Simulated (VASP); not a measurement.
# In2Ge2O3 (P-6m2) in VASP: single point with PBE

Aim: the single point of In2Ge2O3 with PBE.

Program: VASP 6.6.1. These are calculated values, not measurements. Logs are shortened: lines on timing, memory, paths and dates and some standing lists are left out, and cuts for length are marked.

### Step 1. The cell of the first run

Symmetry: P-6m2, No. 187, hexagonal system. Conventional cell: a = 4.218 Å, b = 4.218 Å, c = 8.553 Å, α = 90.00°, β = 90.00°, γ = 120.00°. Within 3.3 Å of In (site symmetry 3m) lie 9 O at 2.53 to 3.19 Å and 1 In at 2.74 Å and 1 Ge at 2.91 Å. Within 3.2 Å of Ge (site symmetry -6m2) lie 3 Ge at 2.44 Å and 2 In at 2.91 Å. Within 3.2 Å of Ge (site symmetry -6m2) lie 3 Ge at 2.44 Å. Within 3.3 Å of O (site symmetry -6m2) lie 6 O at 2.53 Å and 6 In at 2.79 Å. Within 1.9 Å of O (site symmetry 3m) lie 1 O at 1.39 Å.

The cell was generated, and may not be a known phase.

### Step 2. Single point, PBE

INCAR reads:

```
PREC = Accurate
ENCUT = 600
EDIFF = 1E-6
ISMEAR = 0
SIGMA = 0.15
LREAL = F
LASPH = T
NELM = 120
ALGO = Normal
ISIF = 2
LWAVE = F
LCHARG = T
GGA = PE
LELF = T
LVHAR = T
NBANDS = 45
GGA_COMPAT = F
```

KPOINTS reads:

```
regular mesh
0
Gamma
  3 3 2
```

POSCAR reads:

```
In2Ge2O3
1.0
    4.2183578493      0.0000000028      0.0000000000
   -2.1091789271      3.6532050584      0.0000000000
    0.0000000000      0.0000000000      8.5534570903
In Ge O
2 2 3
Direct
    0.6666666667      0.3333333333      0.8396783633
    0.6666666667      0.3333333333      0.1603216367
    0.6666666667      0.3333333333      0.5000000000
    0.0000000000      0.0000000000      0.5000000000
    0.0000000000      0.0000000000      0.0000000000
    0.3333333333      0.6666666667      0.9186289633
    0.3333333333      0.6666666667      0.0813710367
```

Potentials or basis: VASP PAW PBE potentials, release 64 (In_d, Ge_d, O).

The run is started by

```bash
$ cat potpaw_PBE.64/In_d/POTCAR potpaw_PBE.64/Ge_d/POTCAR potpaw_PBE.64/O/POTCAR > POTCAR
$ mpirun -np 1 vasp_std > vasp.out
```

OUTCAR:

```text
PREC = Accurate
   ENCUT = 600
   EDIFF = 1E-6
   ISMEAR = 0
   LREAL = F
   LASPH = T
   NELM = 120
   ISIF = 2
   GGA = PE

 ion  position               nearest neighbor table
   1  0.667  0.333  0.840-   6 2.53   6 2.53   6 2.53   2 2.74   5 2.79   5 2.79   5 2.79   3 2.91

   2  0.667  0.333  0.160-   7 2.53   7 2.53   7 2.53   1 2.74   5 2.79   5 2.79   5 2.79   3 2.91

   3  0.667  0.333  0.500-   4 2.44   4 2.44   4 2.44   1 2.91   2 2.91
   4  0.000  0.000  0.500-   3 2.44   3 2.44   3 2.44
   5  0.000  0.000  0.000-   1 2.79   2 2.79   1 2.79   2 2.79   1 2.79   2 2.79
   6  0.333  0.667  0.919-   7 1.39   1 2.53   1 2.53   1 2.53
   7  0.333  0.667  0.081-   6 1.39   2 2.53   2 2.53   2 2.53

  LATTYP: Found a hexagonal cell.
 ALAT       =     4.2183578493
 C/A-ratio  =     2.0276746061

  Lattice vectors:

 A1 = (   4.2183578493,   0.0000000028,   0.0000000000)
 A2 = (  -2.1091789271,   3.6532050584,   0.0000000000)
 A3 = (   0.0000000000,   0.0000000000,   8.5534570903)

Analysis of symmetry for initial positions (statically):
=====================================================================
 Subroutine PRICEL returns:
 Original cell was already a primitive cell.

 Routine SETGRP: Setting up the symmetry group for a
 hexagonal supercell.

 Subroutine GETGRP returns: Found 12 space group operations
 (whereof 12 operations were pure point group operations)
 out of a pool of 24 trial point group operations.

The static configuration has the point symmetry D_3h.

Analysis of symmetry for dynamics (positions and initial velocities):
=====================================================================
 Subroutine PRICEL returns:
 Original cell was already a primitive cell.

 Routine SETGRP: Setting up the symmetry group for a
 hexagonal supercell.

 Subroutine GETGRP returns: Found 12 space group operations
 (whereof 12 operations were pure point group operations)
 out of a pool of 24 trial point group operations.

The dynamic configuration has the point symmetry D_3h.

 Subroutine INISYM returns: Found 12 space group operations
 (whereof 12 operations are pure point group operations),
 and found     1 'primitive' translations

----------------------------------------------------------------------------------------

                                     Primitive cell

  volume of cell :     131.8133

  direct lattice vectors                    reciprocal lattice vectors
     4.218357849  0.000000003  0.000000000     0.237059073  0.136866120  0.000000000
    -2.109178927  3.653205058  0.000000000    -0.000000000  0.273732239  0.000000000
     0.000000000  0.000000000  8.553457090     0.000000000  0.000000000  0.116911792

  length of vectors
     4.218357849  4.218357849  8.553457090     0.273732239  0.273732239  0.116911792

  position of ions in fractional coordinates (direct lattice)
     0.666666667  0.333333333  0.839678363
     0.666666667  0.333333333  0.160321637
     0.666666667  0.333333333  0.500000000
     0.000000000  0.000000000  0.500000000
     0.000000000  0.000000000  0.000000000
     0.333333333  0.666666667  0.918628963
     0.333333333  0.666666667  0.081371037

  ion indices of the primitive-cell ions
   primitive index   ion index
                 1           1
                 2           2
                 3           3
                 4           4
                 5           5
                 6           6
                 7           7

----------------------------------------------------------------------------------------

 KPOINTS: regular mesh

Automatic generation of k-mesh.
 Grid dimensions read from file:
 generate k-points for:    3    3    2

 Generating k-lattice:

  Cartesian coordinates                     Fractional coordinates (reciprocal lattice)
     0.079019691  0.045622040  0.000000000     0.333333333  0.000000000  0.000000000
    -0.000000000  0.091244080  0.000000000     0.000000000  0.333333333  0.000000000
     0.000000000  0.000000000  0.058455896     0.000000000  0.000000000  0.500000000

  Length of vectors
     0.091244080  0.091244080  0.058455896

  Shift w.r.t. Gamma in fractional coordinates (k-lattice)
     0.000000000  0.000000000  0.000000000

 Subroutine IBZKPT returns following result:
 ===========================================

 Found      6 irreducible k-points:

 Following reciprocal coordinates:
            Coordinates               Weight
  0.000000  0.000000  0.000000      1.000000
  0.333333  0.000000  0.000000      6.000000
  0.333333  0.333333  0.000000      2.000000
  0.000000  0.000000  0.500000      1.000000
  0.333333  0.000000  0.500000      6.000000
  0.333333  0.333333  0.500000      2.000000
   k-points           NKPTS =      6   k-points in BZ     NKDIM =      6   number of bands    NBANDS=     45
   number of dos      NEDOS =    301   number of ions     NIONS =      7
   total plane-waves  NPLWV =  90720
   dimension x,y,z NGX =    36 NGY =   36 NGZ =   70
   dimension x,y,z NGXF=    72 NGYF=   72 NGZF=  140
   ions per type =               2   2   3
   NGX,Y,Z   is equivalent  to a cutoff of  14.19, 14.19, 13.61 a.u.
   NGXF,Y,Z  is equivalent  to a cutoff of  28.38, 28.38, 27.21 a.u.
 SYSTEM =  unknown system
   PREC   = accura    normal or accurate (medium, high low for compatibility)
   ISTART =      0    job   : 0-new  1-cont  2-samecut
   ICHARG =      2    charge: 1-file 2-atom 10-const
   ISPIN  =      1    spin polarized calculation?
   LNONCOLLINEAR =      F non collinear calculations
   LSORBIT =      F    spin-orbit coupling
   LASPH  =      T    aspherical Exc in radial PAW
   ENCUT  =  600.0 eV  44.10 Ry    6.64 a.u.   8.43  8.43 17.08*2*pi/ulx,y,z
   NELM   =    120;   NELMIN=  2; NELMDL= -5     # of ELM steps
   EDIFF  = 0.1E-05   stopping-criterion for ELM
   LREAL  =      F    real-space projection
   EDIFFG = 0.1E-04   stopping-criterion for IOM
   NSW    =      0    number of steps for IOM
   IBRION =     -1    ionic relax: 0-MD 1-quasi-New 2-CG
   NFREE  =      0    steps in history (QN), initial steepest desc. (CG)
   ISIF   =      2    stress and relaxation
   ISYM   =      2    0-nonsym 1-usesym 2-fastsym
   POTIM  = 0.5000    time-step for ionic-motion
   TEBEG  =    0.0;   TEEND  =   0.0 temperature during run
   PSTRESS=    0.0 pullay stress
   NELECT =      72.0000    total number of electrons
   NUPDOWN=      -1.0000    fix difference up-down
   EMIN   =  10.00;   EMAX   =-10.00  energy-range for DOS
   EFERMI =   0.00;   METHOD = LEGACY
   ISMEAR =     0;   SIGMA  =   0.15  broadening in eV -4-tet -1-fermi 0-gaus
   EFERMI_NEDOS =   21; number of points for ismear=-14 and -15
   IALGO  =     38    algorithm
   IMIX   =      4    mixing-type and parameters
     AMIX     =   0.40;   BMIX     =  1.00
     AMIX_MAG =   1.60;   BMIX_MAG =  1.00
  volume/ion in A,a.u.               =      18.83       127.07
  Fermi-wavevector in a.u.,A,eV,Ry     =   1.338236  2.528899 24.366331  1.790875
  Thomas-Fermi vector in A             =   2.466722
   LORBIT       =      0    0 simple, 1 ext, 2 COOP (PROOUT), +10 PAW based schemes
   GGA     = PE    functional components
   LHFCALC =     F    Hartree Fock is set to
   AEXX    =    0.0000 exact exchange contribution
   IVDW    =     0    specifies the selected vdW correction
   LEPSILON=     F    determine dielectric tensor
   LRPA    =     F    only Hartree local field effects (RPA)
 non-spin polarized calculation
 Gauss-broadening in eV      SIGMA  =   0.15
  energy-cutoff  :      600.00
  volume of cell :      131.81
 maximum number of plane-waves:      4438
 NGX is ok and might be reduce to    36

 number of electron      72.0000037 magnetization

 Free energy of the ion-electron system (eV)
  ---------------------------------------------------
  ext. energy  EPLUGINS =         0.00000000
  ---------------------------------------------------
  free energy    TOTEN  =       -28.07958895 eV

  energy without entropy =      -28.02519485  energy(sigma->0) =      -28.05239190

 E-fermi :   4.6089     XC(G=0):  -9.8149

 val. band max:        4.5641506707   @ k =   0.3333   0.3333   0.0000
 cond. band min:       4.6201163346   @ k =   0.3333   0.0000   0.5000
 fundamental gap:      0.0559656640
 Fermi energy:         4.6088829443

 k-point     1 :       0.0000    0.0000    0.0000
  band No.  band energies     occupation
      1     -20.3284      2.00000
      2     -20.2590      2.00000
      3     -20.2590      2.00000
      4     -20.2558      2.00000
      5     -20.2558      2.00000
      6     -20.1176      2.00000
[... 37 lines left out ...]
     44      10.5865      0.00000
     45      10.5866      0.00000

 k-point     2 :       0.3333    0.0000    0.0000
  band No.  band energies     occupation
      1     -20.3426      2.00000
      2     -20.3232      2.00000
      3     -20.3007      2.00000
      4     -20.2640      2.00000
      5     -20.2395      2.00000
      6     -20.1364      2.00000
[... 37 lines left out ...]
     44      10.0995      0.00000
     45      10.4219      0.00000

 k-point     3 :       0.3333    0.3333    0.0000
  band No.  band energies     occupation
      1     -20.3838      2.00000
      2     -20.3122      2.00000
      3     -20.3076      2.00000
      4     -20.2724      2.00000
      5     -20.2185      2.00000
      6     -20.1579      2.00000
[... 37 lines left out ...]
     44       9.4986      0.00000
     45      10.6613      0.00000

 k-point     4 :       0.0000    0.0000    0.5000
  band No.  band energies     occupation
      1     -20.3284      2.00000
      2     -20.2590      2.00000
      3     -20.2590      2.00000
      4     -20.2558      2.00000
      5     -20.2558      2.00000
      6     -20.1176      2.00000
[... 37 lines left out ...]
     44      10.2040      0.00000
     45      10.2040      0.00000

 k-point     5 :       0.3333    0.0000    0.5000
  band No.  band energies     occupation
      1     -20.3426      2.00000
      2     -20.3232      2.00000
      3     -20.3007      2.00000
      4     -20.2640      2.00000
      5     -20.2395      2.00000
      6     -20.1364      2.00000
[... 37 lines left out ...]
     44      10.7238      0.00000
     45      10.7577      0.00000

 k-point     6 :       0.3333    0.3333    0.5000
  band No.  band energies     occupation
      1     -20.3838      2.00000
      2     -20.3122      2.00000
      3     -20.3076      2.00000
      4     -20.2724      2.00000
      5     -20.2185      2.00000
      6     -20.1579      2.00000
[... 37 lines left out ...]
     44       9.8559      0.00000
     45      11.0497      0.00000

------------------------ aborting loop because EDIFF is reached ----------------------------------------

  FORCE on cell =-STRESS in cart. coord.  units (eV):
  Direction    XX          YY          ZZ          XY          YZ          ZX
  --------------------------------------------------------------------------------------
  -------------------------------------------------------------------------------------
  Total       -0.0864783     -0.0864783      0.4183290      0.0000000     -0.0000000      0.0000000
  in kB       -1.0511353     -1.0511353      5.0847482      0.0000000     -0.0000000      0.0000000
  external PRESSURE =       0.9941592 kB  Pullay stress =       0.0000000 kB

 VOLUME and BASIS-vectors are now :
 -----------------------------------------------------------------------------
  energy-cutoff  :      600.00
  volume of cell :      131.81
      direct lattice vectors                 reciprocal lattice vectors
     4.218357849  0.000000003  0.000000000     0.237059073  0.136866120  0.000000000
    -2.109178927  3.653205058  0.000000000    -0.000000000  0.273732239  0.000000000
     0.000000000  0.000000000  8.553457090     0.000000000  0.000000000  0.116911792

 POSITION                                       TOTAL-FORCE (eV/Angst)
 -----------------------------------------------------------------------------------
      2.10918      1.21774      7.18215         0.000000     -0.000000     -0.023846
      2.10918      1.21774      1.37130         0.000000     -0.000000      0.023846
      2.10918      1.21774      4.27673        -0.000000     -0.000000      0.000000
      0.00000      0.00000      4.27673         0.000000     -0.000000      0.000000
      0.00000      0.00000      0.00000         0.000000     -0.000000      0.000000
     -0.00000      2.43547      7.85745        -0.000000      0.000000     -0.308357
     -0.00000      2.43547      0.69600        -0.000000      0.000000      0.308357
 -----------------------------------------------------------------------------------
    total drift:                                0.000000     -0.000000      0.000000

  FREE ENERGIE OF THE ION-ELECTRON SYSTEM (eV)
  ---------------------------------------------------
  free  energy   TOTEN  =       -28.0795889532 eV

  energy  without entropy=      -28.0251948482  energy(sigma->0) =      -28.05239190
```

Run time: 78 s. Hardware: 1 thread of Intel Xeon 8481C, shared host; peak memory 0.3 GiB.

Results:

```yaml
Free_energy: -28.0796 eV
Pressure: 0.1 GPa
Largest_force: 0.308 eV/Å
Band_gap_on_the_k_mesh: zero (bands 36 and 37 overlap by 1.04 eV)
```

Forces on the atoms (eV/Å):
```
In   0.000  0.000 -0.024
In   0.000  0.000  0.024
Ge   0.000  0.000  0.000
Ge   0.000  0.000  0.000
O    0.000  0.000  0.000
O    0.000  0.000 -0.308
O    0.000  0.000  0.308
```

Stress tensor (GPa, compression positive):
```
-0.11  0.00  0.00
 0.00 -0.11  0.00
 0.00  0.00  0.51
```

Caveat: the k points lie up to 0.57 Å⁻¹ apart, too coarse for converged energies and pressures of a metal; spin-orbit coupling is left out, which moves the levels of the heavy elements.

The gap in the log of VASP goes by the Fermi energy; the results here count the filled bands.